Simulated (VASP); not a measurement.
# Fe in VASP: notebook, part 2 of 2

VASP 6.6.1. Earlier steps stand in the parts before.

## Step 3: Single point, PBE, collinear spin, ferromagnetic start

INCAR reads:

```
SYSTEM = Fe
ALGO = Normal
DIPOL = 0.5 0.5 0.500
EDIFF = 1E-7
EFIELD = -0.2
ENCUT = 520
GGA = PE
IDIPOL = 3
ISIF = 2
ISMEAR = -1
ISPIN = 2
LASPH = .TRUE.
LCHARG = .FALSE.
LDIPOL = .TRUE.
LMAXMIX = 4
LORBIT = 11
LREAL = .FALSE.
LWAVE = .FALSE.
MAGMOM = 2.5 2.5 2.5 2.5 2.5
NBANDS = 32
NELM = 150
PREC = Accurate
SIGMA = 0.1
```

KPOINTS reads:

```
k-points
0
G
  11 11 1
  0 0 0
```

POSCAR reads:

```
Fe
1.0
    4.0041382427      0.0000000000      0.0000000000
   -2.0020691213      3.4676854384      0.0000000000
    0.0000000000      0.0000000000     19.2694000000
Fe
5
Direct
    0.8333333333      0.1666666667      0.4197957772
    0.1666666667      0.8333333333      0.4611708608
    0.5000000000      0.5000000000      0.4999999794
    0.8333333333      0.1666666667      0.5388291600
    0.1666666667      0.8333333333      0.5802042225
```

Potentials or basis: VASP PAW PBE potentials, release 64 (Fe).

Command:

```sh
cat potpaw_PBE.64/Fe/POTCAR > POTCAR
mpirun -np 1 vasp_std > vasp.out
```

OUTCAR:

```text
SYSTEM = Fe
   EDIFF = 1E-7
   ENCUT = 520
   GGA = PE
   ISIF = 2
   ISMEAR = -1
   ISPIN = 2
   LASPH = .TRUE.
   LORBIT = 11
   LREAL = .FALSE.
   NELM = 150
   PREC = Accurate

 ion  position               nearest neighbor table
   1  0.833  0.167  0.420-   4 2.29   2 2.45   2 2.45   2 2.45   3 2.78   3 2.78   3 2.78
   2  0.167  0.833  0.461-   5 2.29   3 2.43   3 2.43   3 2.43   1 2.45   1 2.45   1 2.45   4 2.75
                             4 2.75   4 2.75
   3  0.500  0.500  0.500-   2 2.43   2 2.43   2 2.43   4 2.43   4 2.43   4 2.43   1 2.78   1 2.78
                             1 2.78   5 2.78   5 2.78   5 2.78
   4  0.833  0.167  0.539-   1 2.29   3 2.43   3 2.43   3 2.43   5 2.45   5 2.45   5 2.45   2 2.75
                             2 2.75   2 2.75
   5  0.167  0.833  0.580-   2 2.29   4 2.45   4 2.45   4 2.45   3 2.78   3 2.78   3 2.78

  LATTYP: Found a hexagonal cell.
 ALAT       =     4.0041382427
 C/A-ratio  =     4.8123713099

  Lattice vectors:

 A1 = (   4.0041382427,   0.0000000000,   0.0000000000)
[... 1335 lines left out ...]
  -------------------------------------------------------------------------------------
  Total       -0.7734386     -0.7734386     -0.0919350     -0.0000000      0.0000000      0.0000000
  in kB       -4.6314768     -4.6314768     -0.5505221     -0.0000000      0.0000000      0.0000000
  external PRESSURE =      -3.2711586 kB  Pullay stress =       0.0000000 kB

 VOLUME and BASIS-vectors are now :
 -----------------------------------------------------------------------------
  energy-cutoff  :      520.00
  volume of cell :      267.56
      direct lattice vectors                 reciprocal lattice vectors
     4.004138243  0.000000000  0.000000000     0.249741627  0.144188396  0.000000000
    -2.002069121  3.467685438  0.000000000     0.000000000  0.288376791  0.000000000
     0.000000000  0.000000000 19.269400000     0.000000000  0.000000000  0.051895752

 POSITION                                       TOTAL-FORCE (eV/Angst)
 -----------------------------------------------------------------------------------
      3.00310      0.57795      8.08921         0.000000      0.000000      0.036107
     -1.00103      2.88974      8.88649         0.000000     -0.000000     -0.002609
      1.00103      1.73384      9.63470        -0.000000     -0.000000     -0.011280
      3.00310      0.57795     10.38291         0.000000     -0.000000     -0.022815
     -1.00103      2.88974     11.18019        -0.000000      0.000000      0.000598
 -----------------------------------------------------------------------------------
    total drift:                               -0.000000      0.000000      0.000004

  FREE ENERGIE OF THE ION-ELECTRON SYSTEM (eV)
  ---------------------------------------------------
  free  energy   TOTEN  =       -36.7711379445 eV

  energy  without entropy=      -36.5980796124  energy(sigma->0) =      -36.68460878

 vacuum level on the upper side and lower side of the slab         3.452         0.935

 total charge

# of ion       s       p       d       tot
------------------------------------------
    1        0.468   0.294   6.217   6.978
    2        0.501   0.467   6.311   7.280
    3        0.479   0.480   6.203   7.161
    4        0.502   0.467   6.311   7.280
    5        0.467   0.292   6.217   6.976
--------------------------------------------------
tot          2.416   2.000  31.259  35.675

 magnetization (x)

# of ion       s       p       d       tot
------------------------------------------
    1        0.010   0.003   2.844   2.857
    2       -0.012  -0.023   2.351   2.317
    3       -0.008  -0.037   2.572   2.527
    4       -0.011  -0.023   2.363   2.329
    5        0.009   0.003   2.850   2.862
--------------------------------------------------
tot         -0.012  -0.076  12.980  12.892
```

OSZICAR:

```text
N       E                     dE             d eps       ncg     rms          rms(c)
DAV:   1     0.290330137098E+03    0.29033E+03   -0.15002E+04  2048   0.107E+03
DAV:   2    -0.250938947232E+02   -0.31542E+03   -0.28869E+03  2048   0.283E+02
DAV:   3    -0.407516851163E+02   -0.15658E+02   -0.14517E+02  2424   0.831E+01
[... 35 lines left out ...]
DAV:  39    -0.367711354358E+02   -0.41642E-05   -0.24659E-07  1904   0.246E-03    0.760E-04
DAV:  40    -0.367711373743E+02   -0.19385E-05   -0.12598E-07  1840   0.142E-03    0.771E-04
DAV:  41    -0.367711376648E+02   -0.29045E-06   -0.26543E-08  1704   0.112E-03    0.451E-04
DAV:  42    -0.367711378670E+02   -0.20220E-06   -0.18897E-08  1560   0.648E-04    0.194E-04
DAV:  43    -0.367711379445E+02   -0.77549E-07   -0.14211E-08  1576   0.584E-04
   1 F= -.36771138E+02 E0= -.36684609E+02  d E =-.173058E+00  mag=    13.3104
```

It took 13 min on 1 thread of Intel Xeon Platinum 8259CL at 2.50GHz (Skylake/Cascade Lake), shared host; peak memory 0.55 GiB.

Results:

| Item | Value |
| --- | --- |
| Free energy | -36.7711 eV |
| Largest force | 0.036 eV/Å |
| Net moment | 13.31 μB per cell |
| Site moments | Fe +2.86, +2.32, +2.53, +2.33 (each value once) μB |
| Valence electrons inside the program's atomic spheres | Fe 6.98, 7.28, 7.16 (each value once) |

Forces on the atoms (eV/Å):
```
Fe   0.000  0.000  0.036
Fe   0.000  0.000 -0.003
Fe   0.000  0.000 -0.011
Fe   0.000  0.000 -0.023
Fe   0.000  0.000  0.001
```

Levels at points of the mesh, in eV from the Fermi level:
Spin up:
```
           k point  band 25  band 26  band 27  band 28  band 29  band 30
(0.00, 0.00, 0.00)    -0.80    -0.23    -0.23     0.61     2.97     3.68
```
Spin down:
| k point | band 10 | band 11 | band 12 | band 13 | band 14 | band 15 | band 16 | band 17 |
| --- | --- | --- | --- | --- | --- | --- | --- | --- |
| (0.00, 0.00, 0.00) | -1.11 | -0.51 | -0.51 | -0.32 | -0.30 | -0.30 | 0.70 | 1.36 |

## Step 4: Single point, PBE, collinear spin, ferromagnetic start

INCAR reads:

```
SYSTEM = Fe
ALGO = Normal
DIPOL = 0.5 0.5 0.500
EDIFF = 1E-6
ENCUT = 520
GGA = PE
IDIPOL = 3
ISIF = 2
ISMEAR = -1
ISPIN = 2
LASPH = .TRUE.
LCHARG = .TRUE.
LDIPOL = .TRUE.
LELF = .TRUE.
LMAXMIX = 4
LORBIT = 11
LREAL = .FALSE.
LVACPOTAV = .TRUE.
LVHAR = .TRUE.
LWAVE = .FALSE.
MAGMOM = 2.5 2.5 2.5 2.5 2.5
NBANDS = 32
NELM = 150
PREC = Accurate
SIGMA = 0.1
```

KPOINTS is that of step 3.

POSCAR is that of step 3.

Command:

```sh
cat potpaw_PBE.64/Fe/POTCAR > POTCAR
mpirun -np 1 vasp_std > vasp.out
```

Wall time 7.1 min (1 thread of Intel Xeon 6975P-C (Granite Rapids), shared host); peak memory 0.56 GiB.

It converged, with:

```
Free energy                                           : -36.7617 eV
Largest force                                         : 0.019 eV/Å
Net moment                                            : 13.31 μB per cell
Site moments                                          : Fe +2.86, +2.32, +2.53 (each value once) μB
Valence electrons inside the program's atomic spheres : Fe 6.98, 7.28, 7.16 (each value once)
```

Forces in eV/Å, atoms in the order of the input:
```
Fe   0.000  0.000  0.019
Fe   0.000  0.000  0.010
Fe   0.000  0.000  0.000
Fe   0.000  0.000 -0.010
Fe   0.000  0.000 -0.019
```

Levels at points of the mesh, in eV from the Fermi level:
Spin up:
```
           k point  band 24  band 25  band 26  band 27  band 28  band 29  band 30  band 31
(0.00, 0.00, 0.00)    -0.80    -0.80    -0.23    -0.23     0.61     3.19     3.74     4.98
```
Spin down:
| k point | band 11 | band 12 | band 13 | band 14 | band 15 | band 16 |
| --- | --- | --- | --- | --- | --- | --- |
| (0.00, 0.00, 0.00) | -0.51 | -0.51 | -0.32 | -0.30 | -0.30 | 0.70 |

## Step 5: Single point, PBE, collinear spin, ferromagnetic start

INCAR reads:

```
ALGO = Normal ; DIPOL = 0.5 0.5 0.500
EDIFF = 1E-6 ; ENCUT = 520
GGA = PE ; IDIPOL = 3
ISIF = 2 ; ISMEAR = -1
ISPIN = 2 ; LASPH = True
LCHARG = False ; LDIPOL = True
LMAXMIX = 4 ; LORBIT = 11
LREAL = False ; LWAVE = False
MAGMOM = 2.5 2.5 2.5 2.5 2.5 ; NBANDS = 32
NELM = 150 ; PREC = Accurate
SIGMA = 0.1
```

KPOINTS reads:

```
k-points
0
Gamma
  11 11 1
```

POSCAR is that of step 4.

Potentials or basis: VASP PAW PBE potentials, release 64 (Fe).

Command:

```sh
cat potpaw_PBE.64/Fe/POTCAR > POTCAR
mpirun -np 1 vasp_std > vasp.out
```

OUTCAR:

```text
EDIFF = 1E-6
   ENCUT = 520
   GGA = PE
   ISIF = 2
   ISMEAR = -1
   ISPIN = 2
   LASPH = True
   LORBIT = 11
   LREAL = False
   NELM = 150
   PREC = Accurate

 ion  position               nearest neighbor table
   1  0.833  0.167  0.420-   4 2.29   2 2.45   2 2.45   2 2.45   3 2.78   3 2.78   3 2.78
   2  0.167  0.833  0.461-   5 2.29   3 2.43   3 2.43   3 2.43   1 2.45   1 2.45   1 2.45   4 2.75
                             4 2.75   4 2.75
   3  0.500  0.500  0.500-   2 2.43   2 2.43   2 2.43   4 2.43   4 2.43   4 2.43   1 2.78   1 2.78
                             1 2.78   5 2.78   5 2.78   5 2.78
   4  0.833  0.167  0.539-   1 2.29   3 2.43   3 2.43   3 2.43   5 2.45   5 2.45   5 2.45   2 2.75
                             2 2.75   2 2.75
   5  0.167  0.833  0.580-   2 2.29   4 2.45   4 2.45   4 2.45   3 2.78   3 2.78   3 2.78

[... 1357 lines left out ...]
      3.00310      0.57795      8.08921         0.000000     -0.000000      0.019303
     -1.00103      2.88974      8.88649         0.000000     -0.000000      0.010109
      1.00103      1.73384      9.63470         0.000000      0.000000     -0.000000
      3.00310      0.57795     10.38291        -0.000000      0.000000     -0.010109
     -1.00103      2.88974     11.18019        -0.000000      0.000000     -0.019303
 -----------------------------------------------------------------------------------
    total drift:                               -0.000000      0.000000      0.000030

  FREE ENERGIE OF THE ION-ELECTRON SYSTEM (eV)
  ---------------------------------------------------
  free  energy   TOTEN  =       -36.7616872434 eV

  energy  without entropy=      -36.5886218334  energy(sigma->0) =      -36.67515454

 vacuum level on the upper side and lower side of the slab         2.184         2.184

 total charge

# of ion       s       p       d       tot
------------------------------------------
    1        0.467   0.293   6.217   6.977
    2        0.502   0.467   6.311   7.280
    3        0.479   0.480   6.203   7.161
    4        0.502   0.467   6.311   7.280
    5        0.467   0.293   6.217   6.977
--------------------------------------------------
tot          2.416   2.000  31.259  35.675

 magnetization (x)

# of ion       s       p       d       tot
------------------------------------------
    1        0.009   0.003   2.847   2.859
    2       -0.012  -0.023   2.357   2.323
    3       -0.008  -0.037   2.572   2.527
    4       -0.012  -0.023   2.357   2.323
    5        0.009   0.003   2.847   2.859
--------------------------------------------------
tot         -0.012  -0.076  12.980  12.892
```

OSZICAR:

```text
N       E                     dE             d eps       ncg     rms          rms(c)
DAV:   1     0.290899802938E+03    0.29090E+03   -0.14999E+04  2048   0.107E+03
DAV:   2    -0.249940955153E+02   -0.31589E+03   -0.28893E+03  2048   0.283E+02
DAV:   3    -0.404782606984E+02   -0.15484E+02   -0.14332E+02  2448   0.826E+01
[... 27 lines left out ...]
DAV:  31    -0.367616670996E+02   -0.22385E-04   -0.38450E-06  2000   0.897E-03    0.127E-03
DAV:  32    -0.367616808528E+02   -0.13753E-04   -0.14280E-06  1784   0.352E-03    0.855E-04
DAV:  33    -0.367616849662E+02   -0.41134E-05   -0.88421E-07  1736   0.265E-03    0.567E-04
DAV:  34    -0.367616863371E+02   -0.13709E-05   -0.21269E-07  1648   0.148E-03    0.489E-04
DAV:  35    -0.367616872434E+02   -0.90629E-06   -0.10693E-07  1504   0.165E-03
   1 F= -.36761687E+02 E0= -.36675155E+02  d E =-.173065E+00  mag=    13.3110
```

Wall time 6.4 min (1 thread of Intel Xeon 6975P-C (Granite Rapids), shared host); peak memory 0.54 GiB.

What came out:

| Quantity | Value |
| --- | --- |
| Free energy | -36.7617 eV |
| Largest force | 0.019 eV/Å |
| Net moment | 13.31 μB per cell |
| Site moments | Fe +2.86, +2.32, +2.53 (each value once) μB |
| Valence electrons inside the program's atomic spheres | Fe 6.98, 7.28, 7.16 (each value once) |

Forces in eV/Å, atoms in the order of the input:
```
Fe   0.000  0.000  0.019
Fe   0.000  0.000  0.010
Fe   0.000  0.000  0.000
Fe   0.000  0.000 -0.010
Fe   0.000  0.000 -0.019
```

Levels at points of the mesh, in eV from the Fermi level:
Spin up:
```
           k point  band 23  band 24  band 25  band 26  band 27  band 28  band 29  band 30  band 31  band 32
(0.00, 0.00, 0.00)    -1.05    -0.80    -0.80    -0.23    -0.23     0.61     3.19     3.74     4.98     4.99
```
Spin down:
| k point | band 10 | band 11 | band 12 | band 13 | band 14 | band 15 | band 16 | band 17 |
| --- | --- | --- | --- | --- | --- | --- | --- | --- |
| (0.00, 0.00, 0.00) | -1.11 | -0.51 | -0.51 | -0.32 | -0.30 | -0.30 | 0.70 | 1.36 |
